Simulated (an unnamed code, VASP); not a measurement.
## Two plane-wave programs on MnO2

POSCAR

```
MnO2
1.0
    2.8565781804      0.0000000000      0.0000000000
   -1.4282890902      2.4738692722      0.0000000000
    0.0000000000      0.0000000000      4.6013740589
Mn O
1 2
Direct
    0.0000000000      0.0000000000      0.5000000000
    0.3333333333      0.6666666667      0.7062925700
    0.6666666667      0.3333333333      0.2937074300
```

File INCAR.step1:

```
ALGO     = Normal         # electronic algorithm
EDIFF    = 1E-5           # SCF threshold, eV
ENCUT    = 520            # plane-wave cutoff, eV
GGA      = PE             # functional
ISIF     = 2              # what is computed and relaxed
ISMEAR   = -1             # smearing method
ISPIN    = 2              # spin polarisation
KPAR     = 2            
LASPH    = T              # aspherical terms in the spheres
LCHARG   = F              # write CHGCAR
LMAXMIX  = 4              # l up to which the mixer works
LORBIT   = 11             # projections on sites
LREAL    = F              # projectors in reciprocal space
LWAVE    = T              # write WAVECAR
MAGMOM   = 4 0 0          # initial moments
NBANDS   = 24             # bands
NELM     = 150            # most SCF steps
PREC     = Accurate       # precision mode
SIGMA    = 0.05           # smearing width, eV
```

File INCAR.step2:

```
AEXX     = 0.25           # exact-exchange fraction
ALGO     = Normal         # electronic algorithm
EDIFF    = 1E-6           # SCF threshold, eV
ENCUT    = 520            # plane-wave cutoff, eV
GGA      = PS             # functional
HFSCREEN = 0.207          # screening, 1/A
ISIF     = 2              # what is computed and relaxed
ISMEAR   = -1             # smearing method
ISPIN    = 2              # spin polarisation
ISTART   = 1            
KPAR     = 2            
LASPH    = T              # aspherical terms in the spheres
LCHARG   = F              # write CHGCAR
LHFCALC  = T              # exact exchange
LMAXMIX  = 4              # l up to which the mixer works
LORBIT   = 11             # projections on sites
LREAL    = F              # projectors in reciprocal space
LWAVE    = F              # write WAVECAR
MAGMOM   = 4 0 0          # initial moments
NBANDS   = 24             # bands
NELM     = 150            # most SCF steps
PREC     = Accurate       # precision mode
PRECFOCK = Normal       
SIGMA    = 0.05           # smearing width, eV
```

KPOINTS

```
k-points
0
Gamma
  6 6 3
```

input

```
crystal:
  lattice:
    - [2.8565781804, 0.0, 0.0]
    - [-1.4282890902, 2.4738692722, 0.0]
    - [0.0, 0.0, 4.6013740589]
  atoms:
    - { symbol: Mn, position: [0.0, 0.0, 0.5], spin: 4.0 }
    - { symbol: O, position: [0.3333333333, 0.6666666667, 0.70629257] }
    - { symbol: O, position: [0.6666666667, 0.3333333333, 0.29370743] }
hamiltonian:
  xc:
    exchange: hjs_pbesol
    correlation: pbesol
    exx: { coeff: 0.25, omega: 0.207 }
  pseudopotentials: { kind: paw }
magnetization:
  spin_polarized: true
kpoints:
  mp_grid: { grid: [6, 6, 3] }
  band_path:
    path:
      - [[0.0, 0.0, 0.0], [0.5, 0.0, 0.0], [0.3333333333, 0.3333333333, 0.0], [0.0, 0.0, 0.0], [0.0, 0.0, 0.5], [0.5, 0.0, 0.5], [0.3333333333, 0.3333333333, 0.5], [0.0, 0.0, 0.5]]
      - [[0.5, 0.0, 0.5], [0.5, 0.0, 0.0]]
      - [[0.3333333333, 0.3333333333, 0.0], [0.3333333333, 0.3333333333, 0.5]]
    npoints: 4
scf:
  occupations: { method: fermi_dirac, width: 0.05 }
  n_extra_bands: 7
output:
  forces: true
  stress: true
  eigenvalues: true
  fatbands: false
```

Alike in both runs: functional PBEsol-based screened hybrid with a share of 0.25 of exact exchange and HFSCREEN = 0.207; k mesh 6 × 6 × 3; occupations fermi-dirac, width 0.05 eV; collinear spin.

```csv
,VASP,unnamed code
version,VASP 6.6.1,unnamed code
potentials or method,"VASP PAW PBE potentials, release 64 (Mn_pv, O)",unnamed-code PAW
plane-wave cutoff (eV),520,420
valence electrons in the cell,25,27
task,single point,band structure
```

|  | VASP | unnamed code | unnamed code less VASP |
| --- | --- | --- | --- |
| gap on the k mesh at the Fermi level (eV) | 3.35 | 3.46 | +0.110 |
| least direct gap on the mesh (eV) | 3.67 | 3.78 | +0.112 |
| pressure (GPa) | -6.2 | -7.8 | -1.54 |
| traceless stress, the component that is largest in VASP (GPa) | 1.66 | 2.29 | +0.627 |
| rms of the force components (eV/Å) | 0.280 | 0.334 | +0.0540 |
| net moment per atom (μB) | 1.00 | 1.00 | 0.000 |
| size of the moment on the site where the two differ most (μB) | 3.05 | 2.69 | -0.361 |

VASP's potentials were made for PBE, not for PBEsol-based screened hybrid. Site moments also hang on the region over which each program counts them. Atom by atom the forces differ by 0.054 eV/Å (rms over components). The functional is the same, so the differences come from potentials, cutoffs and numerics. VASP's potentials hold 25 valence electrons a cell and the unnamed code's 27, so a difference there can come from the potentials and not from the codes.

The k mesh is coarse, so the values compare programs but aren't converged. Noted on the unnamed code's run: the magnetic or orbital state may not be the lowest.

Time and hardware:

|  | VASP | unnamed code |
| --- | --- | --- |
| wall time | not given | 59 s |
| run on | 2 cores (one MPI rank each) | 2 threads |
| processor | Intel Xeon Platinum 8124M (Skylake/Cascade Lake) | AMD EPYC 7R13 (Zen 3) |
| GPUs | none | 1 NVIDIA H100 GPU |
| launch command | `mpirun -np 2 vasp_std > vasp.out` | not recorded |

Each run was timed once on a shared host, so it is rough. A run may also have computed things that aren't shown. The unnamed code was a development build. These times show the scale of the cost.
